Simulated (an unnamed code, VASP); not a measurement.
## Be2C: VASP beside the unnamed code

```
C Be
1.0
     0.00000    2.17934    2.17934
     2.17934    0.00000    2.17934
     2.17934    2.17934    0.00000
C Be
1 2
Direct
  0.00000 0.00000 0.00000
  0.75000 0.75000 0.75000
  0.25000 0.25000 0.25000
```

Change from the starting cell: volume scaled by 1.02.

Alike in both runs: task single point; functional PBE; k mesh 11 × 11 × 11; occupations fermi-dirac, width 0.05 eV; no spin polarisation.

```csv
,VASP,unnamed code
version,VASP 6.6.1,unnamed code
potentials or method,"VASP PAW PBE potentials, release 64 (C, Be), cutoff 600 eV","all-electron LAPW, scalar-relativistic"
```

The unnamed code gave:

| Item | Value |
| --- | --- |
| gap on the k mesh at the Fermi level (eV) | 1.25 |
| least direct gap on the mesh (eV) | 4.09 |
| pressure (GPa) | -4.2 |

Q: Estimate VASP's values.

A: gap on the k mesh at the Fermi level (eV): 1.24; least direct gap on the mesh (eV): 4.09; pressure (GPa): -3.8.

The unnamed code ran all-electron here, and VASP with PAW potentials.

How long it took:

- unnamed code: 3 s of wall time on 2 threads of an Arm Neoverse V1, started by `dft run input.yaml --threads 2 --pin off --max-ram 6144MiB --backend cpu --events-out ev --progress --plain --runs-dir out`.

Each time is that of a single run on a shared host, so it is rough. A run may also have computed things that aren't shown. The unnamed code was a development build. These times show the scale of the cost.
